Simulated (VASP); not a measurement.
# BeTe (Pm-3m) in VASP: further runs

BeTe is run at these levels: LDA; tasks: single point.

Everything below comes from runs of VASP 6.6.1. Logs are shortened: lines on timing, memory, paths and dates and some standing lists are left out, and cuts for length are marked.

**1. The cell of the first run**

The structure is cubic, space group Pm-3m (No. 221). The conventional cell has a = 3.290 Å, b = 3.290 Å, c = 3.290 Å, α = 90.00°, β = 90.00°, γ = 90.00°. Be (site symmetry m-3m) has 8 Te at 2.85 Å and 6 Be at 3.29 Å within 3.8 Å. Within 3.8 Å of Te (site symmetry m-3m) lie 8 Be at 2.85 Å and 6 Te at 3.29 Å.

**2. Single point, LDA (17.81 Å³/atom)**

The input, INCAR:

```
PREC = Accurate
ENCUT = 600
EDIFF = 1E-6
ISMEAR = -1
SIGMA = 0.15
LREAL = False
LASPH = True
NELM = 120
ALGO = Normal
ISIF = 2
LWAVE = False
LCHARG = False
NBANDS = 11
GGA_COMPAT = False
```

The input, KPOINTS:

```
regular mesh
0
Gamma
  12 12 12
```

The input, POSCAR:

```
BeTe
1.0
    3.2904000000      0.0000000000      0.0000000000
    0.0000000000      3.2904000000      0.0000000000
    0.0000000000      0.0000000000      3.2904000000
Be Te
1 1
Direct
    0.0000000000      0.0000000000      0.0000000000
    0.5000000000      0.5000000000      0.5000000000
```

Potentials or basis: VASP PAW LDA potentials, release 64 (Be, Te).

Command:

```
$ cat potpaw_LDA.64/Be/POTCAR potpaw_LDA.64/Te/POTCAR > POTCAR
$ mpirun -np 1 vasp_std > vasp.out
```

OUTCAR:

```text
PREC = Accurate
   ENCUT = 600
   EDIFF = 1E-6
   ISMEAR = -1
   LREAL = False
   LASPH = True
   NELM = 120
   ISIF = 2

 ion  position               nearest neighbor table
   1  0.000  0.000  0.000-   2 2.85   2 2.85   2 2.85   2 2.85   2 2.85   2 2.85   2 2.85   2 2.85

   2  0.500  0.500  0.500-   1 2.85   1 2.85   1 2.85   1 2.85   1 2.85   1 2.85   1 2.85   1 2.85

  LATTYP: Found a simple cubic cell.
 ALAT       =     3.2904000000

  Lattice vectors:

 A1 = (   3.2904000000,   0.0000000000,   0.0000000000)
 A2 = (   0.0000000000,   3.2904000000,   0.0000000000)
 A3 = (   0.0000000000,   0.0000000000,   3.2904000000)

Analysis of symmetry for initial positions (statically):
=====================================================================
 Subroutine PRICEL returns:
 Original cell was already a primitive cell.

 Routine SETGRP: Setting up the symmetry group for a
 simple cubic supercell.

 Subroutine GETGRP returns: Found 48 space group operations
 (whereof 48 operations were pure point group operations)
 out of a pool of 48 trial point group operations.

The static configuration has the point symmetry O_h .

Analysis of symmetry for dynamics (positions and initial velocities):
=====================================================================
 Subroutine PRICEL returns:
 Original cell was already a primitive cell.

 Routine SETGRP: Setting up the symmetry group for a
 simple cubic supercell.

 Subroutine GETGRP returns: Found 48 space group operations
 (whereof 48 operations were pure point group operations)
 out of a pool of 48 trial point group operations.

The dynamic configuration has the point symmetry O_h .

 Subroutine INISYM returns: Found 48 space group operations
 (whereof 48 operations are pure point group operations),
 and found     1 'primitive' translations

----------------------------------------------------------------------------------------

                                     Primitive cell

  volume of cell :      35.6243

  direct lattice vectors                    reciprocal lattice vectors
     3.290400000  0.000000000  0.000000000     0.303914418  0.000000000  0.000000000
     0.000000000  3.290400000  0.000000000     0.000000000  0.303914418  0.000000000
     0.000000000  0.000000000  3.290400000     0.000000000  0.000000000  0.303914418

  length of vectors
     3.290400000  3.290400000  3.290400000     0.303914418  0.303914418  0.303914418

  position of ions in fractional coordinates (direct lattice)
     0.000000000  0.000000000  0.000000000
     0.500000000  0.500000000  0.500000000

  ion indices of the primitive-cell ions
   primitive index   ion index
                 1           1
                 2           2

----------------------------------------------------------------------------------------

 KPOINTS: regular mesh

Automatic generation of k-mesh.
 Grid dimensions read from file:
 generate k-points for:   12   12   12

 Generating k-lattice:

  Cartesian coordinates                     Fractional coordinates (reciprocal lattice)
     0.025326201  0.000000000  0.000000000     0.083333333  0.000000000  0.000000000
     0.000000000  0.025326201  0.000000000     0.000000000  0.083333333  0.000000000
     0.000000000  0.000000000  0.025326201     0.000000000  0.000000000  0.083333333

  Length of vectors
     0.025326201  0.025326201  0.025326201

  Shift w.r.t. Gamma in fractional coordinates (k-lattice)
     0.000000000  0.000000000  0.000000000

 Subroutine IBZKPT returns following result:
 ===========================================

 Found     84 irreducible k-points:

 Following reciprocal coordinates:
            Coordinates               Weight
  0.000000  0.000000  0.000000      1.000000
  0.083333  0.000000  0.000000      6.000000
  0.166667  0.000000  0.000000      6.000000
  0.250000  0.000000  0.000000      6.000000
  0.333333  0.000000  0.000000      6.000000
  0.416667  0.000000  0.000000      6.000000
[... 16 lines left out ...]
  0.333333  0.333333  0.000000     12.000000
  0.416667  0.333333  0.000000     24.000000
 [... further k-points ...]
   k-points           NKPTS =     84   k-points in BZ     NKDIM =     84   number of bands    NBANDS=     11
   number of dos      NEDOS =    301   number of ions     NIONS =      2
   total plane-waves  NPLWV =  21952
   dimension x,y,z NGX =    28 NGY =   28 NGZ =   28
   dimension x,y,z NGXF=    56 NGYF=   56 NGZF=   56
   ions per type =               1   1
   NGX,Y,Z   is equivalent  to a cutoff of  14.15, 14.15, 14.15 a.u.
   NGXF,Y,Z  is equivalent  to a cutoff of  28.29, 28.29, 28.29 a.u.
 SYSTEM =  unknown system
   PREC   = accura    normal or accurate (medium, high low for compatibility)
   ISTART =      0    job   : 0-new  1-cont  2-samecut
   ICHARG =      2    charge: 1-file 2-atom 10-const
   ISPIN  =      1    spin polarized calculation?
   LNONCOLLINEAR =      F non collinear calculations
   LSORBIT =      F    spin-orbit coupling
   LASPH  =      T    aspherical Exc in radial PAW
   ENCUT  =  600.0 eV  44.10 Ry    6.64 a.u.   6.57  6.57  6.57*2*pi/ulx,y,z
   NELM   =    120;   NELMIN=  2; NELMDL= -5     # of ELM steps
   EDIFF  = 0.1E-05   stopping-criterion for ELM
   LREAL  =      F    real-space projection
   EDIFFG = 0.1E-04   stopping-criterion for IOM
   NSW    =      0    number of steps for IOM
   IBRION =     -1    ionic relax: 0-MD 1-quasi-New 2-CG
   NFREE  =      0    steps in history (QN), initial steepest desc. (CG)
   ISIF   =      2    stress and relaxation
   ISYM   =      2    0-nonsym 1-usesym 2-fastsym
   POTIM  = 0.5000    time-step for ionic-motion
   TEBEG  =    0.0;   TEEND  =   0.0 temperature during run
   PSTRESS=    0.0 pullay stress
   NELECT =       8.0000    total number of electrons
   NUPDOWN=      -1.0000    fix difference up-down
   EMIN   =  10.00;   EMAX   =-10.00  energy-range for DOS
   EFERMI =   0.00;   METHOD = LEGACY
   ISMEAR =    -1;   SIGMA  =   0.15  broadening in eV -4-tet -1-fermi 0-gaus
   EFERMI_NEDOS =   21; number of points for ismear=-14 and -15
   IALGO  =     38    algorithm
   IMIX   =      4    mixing-type and parameters
     AMIX     =   0.40;   BMIX     =  1.00
     AMIX_MAG =   1.60;   BMIX_MAG =  1.00
  volume/ion in A,a.u.               =      17.81       120.20
  Fermi-wavevector in a.u.,A,eV,Ry     =   0.995076  1.880420 13.472158  0.990176
  Thomas-Fermi vector in A             =   2.127071
   LORBIT       =      0    0 simple, 1 ext, 2 COOP (PROOUT), +10 PAW based schemes
   GGA     = CA    functional components
   LHFCALC =     F    Hartree Fock is set to
   AEXX    =    0.0000 exact exchange contribution
   IVDW    =     0    specifies the selected vdW correction
   LEPSILON=     F    determine dielectric tensor
   LRPA    =     F    only Hartree local field effects (RPA)
 non-spin polarized calculation
  energy-cutoff  :      600.00
  volume of cell :       35.62
 maximum number of plane-waves:      1213
 NGX is ok and might be reduce to    28

 number of electron       7.9999999 magnetization

 Free energy of the ion-electron system (eV)
  ---------------------------------------------------
  ext. energy  EPLUGINS =         0.00000000
  ---------------------------------------------------
  free energy    TOTEN  =        -6.59233628 eV

  energy without entropy =       -6.51730517  energy(sigma->0) =       -6.55482073

 E-fermi :   8.5667     XC(G=0): -10.4697

 val. band max:        8.5649923278   @ k =   0.5000   0.4167   0.1667
 cond. band min:       8.5853583008   @ k =   0.4167   0.1667   0.0833
 fundamental gap:      0.0203659730
 Fermi energy:         8.5667130850

 k-point     1 :       0.0000    0.0000    0.0000
  band No.  band energies     occupation
      1      -5.9663      2.00000
      2       7.2589      1.99967
      3       7.2589      1.99967
      4       7.2589      1.99967
      5       9.6150      0.00184
      6      12.5910      0.00000
      7      12.5910      0.00000
      8      17.1211      0.00000
      9      17.1211      0.00000
     10      17.1211      0.00000
     11      22.9705      0.00000

 k-point     2 :       0.0833    0.0000    0.0000
  band No.  band energies     occupation
      1      -5.8872      2.00000
      2       6.3600      2.00000
      3       7.3507      1.99940
      4       7.3507      1.99940
      5       9.9955      0.00015
      6      12.6738      0.00000
      7      13.3220      0.00000
      8      16.8071      0.00000
      9      16.8071      0.00000
     10      16.8755      0.00000
     11      22.5734      0.00000

 k-point     3 :       0.1667    0.0000    0.0000
  band No.  band energies     occupation
      1      -5.6554      2.00000
      2       4.7823      2.00000
      3       7.6221      1.99632
      4       7.6221      1.99632
      5      10.4066      0.00001
      6      12.9216      0.00000
      7      15.1168      0.00000
      8      15.9667      0.00000
      9      15.9667      0.00000
     10      16.2538      0.00000
     11      21.2631      0.00000

 k-point     4 :       0.2500    0.0000    0.0000
  band No.  band energies     occupation
      1      -5.2904      2.00000
      2       3.2194      2.00000
      3       8.0586      1.93461
      4       8.0586      1.93461
      5      10.7551      0.00000
      6      13.3315      0.00000
      7      14.8467      0.00000
      8      14.8467      0.00000
      9      15.4141      0.00000
     10      17.4144      0.00000
     11      19.6556      0.00000
[... 239 lines left out ...]
 k-point    22 :       0.5000    0.2500    0.0000
  band No.  band energies     occupation
      1      -3.5295      2.00000
      2       1.1954      2.00000
      3       5.1224      2.00000
      4       8.5640      1.00889
      5      10.1283      0.00006
      6      12.8238      0.00000
      7      13.5897      0.00000
      8      14.5638      0.00000
      9      18.3974      0.00000
     10      19.8332      0.00000
     11      20.3101      0.00000

 k-point    23 :       0.3333    0.3333    0.0000
  band No.  band energies     occupation
      1      -3.6879      2.00000
      2       3.0084      2.00000
      3       3.0583      2.00000
      4       8.6485      0.73398
      5       9.8178      0.00048
      6      13.2378      0.00000
      7      13.6500      0.00000
      8      15.3454      0.00000
      9      18.5383      0.00000
     10      18.6946      0.00000
     11      20.0270      0.00000

 k-point    24 :       0.4167    0.3333    0.0000
  band No.  band energies     occupation
      1      -3.2519      2.00000
      2       2.0332      2.00000
      3       3.4922      2.00000
      4       7.7226      1.99283
      5      10.2796      0.00002
      6      13.3592      0.00000
      7      13.7494      0.00000
      8      15.0061      0.00000
      9      18.4247      0.00000
     10      18.6807      0.00000
     11      20.0138      0.00000

 [... further k-points ...]

------------------------ aborting loop because EDIFF is reached ----------------------------------------

  FORCE on cell =-STRESS in cart. coord.  units (eV):
  Direction    XX          YY          ZZ          XY          YZ          ZX
  --------------------------------------------------------------------------------------
  -------------------------------------------------------------------------------------
  Total        0.2070575      0.2070575      0.2070575      0.0000000      0.0000000      0.0000000
  in kB        9.3122692      9.3122692      9.3122692      0.0000000      0.0000000      0.0000000
  external PRESSURE =       9.3122692 kB  Pullay stress =       0.0000000 kB

 VOLUME and BASIS-vectors are now :
 -----------------------------------------------------------------------------
  energy-cutoff  :      600.00
  volume of cell :       35.62
      direct lattice vectors                 reciprocal lattice vectors
     3.290400000  0.000000000  0.000000000     0.303914418  0.000000000  0.000000000
     0.000000000  3.290400000  0.000000000     0.000000000  0.303914418  0.000000000
     0.000000000  0.000000000  3.290400000     0.000000000  0.000000000  0.303914418

 POSITION                                       TOTAL-FORCE (eV/Angst)
 -----------------------------------------------------------------------------------
      0.00000      0.00000      0.00000         0.000000      0.000000      0.000000
      1.64520      1.64520      1.64520         0.000000      0.000000      0.000000
 -----------------------------------------------------------------------------------
    total drift:                               -0.000000      0.000000      0.000000

  FREE ENERGIE OF THE ION-ELECTRON SYSTEM (eV)
  ---------------------------------------------------
  free  energy   TOTEN  =        -6.5923362798 eV

  energy  without entropy=       -6.5173051746  energy(sigma->0) =       -6.55482073
```

Run time: 23 s. Hardware: 1 thread of Intel Xeon Platinum 8259CL at 2.50GHz (Skylake/Cascade Lake), shared host; peak memory 0.17 GiB.

Results:

* Free energy: -6.5923 eV
* Pressure: 0.9 GPa
* Band gap on the k mesh: zero (bands 4 and 5 overlap by 2.79 eV)

Levels at points of the mesh, in eV from the Fermi level:
```
           k point  band 2  band 3  band 4  band 5  band 6  band 7
(0.00, 0.00, 0.00)   -1.31   -1.31   -1.31    1.05    4.02    4.02
(0.50, 0.00, 0.00)   -8.04    0.96    0.96    3.11    3.70    3.70
(0.50, 0.50, 0.00)   -6.28   -6.28   -2.47    2.36    5.09    6.26
(0.50, 0.50, 0.50)   -4.02   -4.02   -4.02   -0.87   -0.87   -0.87
```

Caveat: spin-orbit coupling is left out, which moves the levels of the heavy elements.

**3. Single point, LDA (16.74 Å³/atom)**

This run uses another cell than the first one, of 16.74 Å³/atom.

INCAR is that of step 2.

The input, KPOINTS:

```
Automatic mesh
0
Gamma
  14 14 14
```

The input, POSCAR:

```
BeTe
1.0
    3.2232000000      0.0000000000      0.0000000000
    0.0000000000      3.2232000000      0.0000000000
    0.0000000000      0.0000000000      3.2232000000
Be Te
1 1
Direct
    0.0000000000      0.0000000000      0.0000000000
    0.5000000000      0.5000000000      0.5000000000
```

Potentials or basis: VASP PAW LDA potentials, release 64 (Be, Te).

Command:

```
$ cat potpaw_LDA.64/Be/POTCAR potpaw_LDA.64/Te/POTCAR > POTCAR
$ mpirun -np 1 vasp_std > vasp.out
```

Wall time 36 s (1 thread of Intel Xeon Platinum 8259CL at 2.50GHz (Skylake/Cascade Lake), shared host); peak memory 0.18 GiB.

Results (log left out):

- Free energy: -6.5514 eV
- Pressure: 6.0 GPa
- Band gap on the k mesh: zero (bands 4 and 5 overlap by 3.26 eV)

Levels at points of the mesh, in eV from the Fermi level:
| k point | band 1 | band 2 | band 3 | band 4 | band 5 | band 6 | band 7 | band 8 | band 9 |
| --- | --- | --- | --- | --- | --- | --- | --- | --- | --- |
| (0.00, 0.00, 0.00) | -15.04 | -1.37 | -1.37 | -1.37 | 1.51 | 3.94 | 3.94 | 9.10 | 9.10 |
| (0.50, 0.00, 0.00) | -13.14 | -8.50 | 1.11 | 1.11 | 3.42 | 3.76 | 3.76 | 5.47 | 6.49 |
| (0.50, 0.50, 0.00) | -11.08 | -6.68 | -6.68 | -2.60 | 2.69 | 5.22 | 6.50 | 6.50 | 9.19 |
| (0.50, 0.50, 0.50) | -9.16 | -4.27 | -4.27 | -4.27 | -1.08 | -1.08 | -1.08 | 1.05 | 17.83 |

Caveat: the cell stands under pressure; spin-orbit coupling is left out, which moves the levels of the heavy elements.

The gap in the log of VASP goes by the Fermi energy; the results here count the filled bands.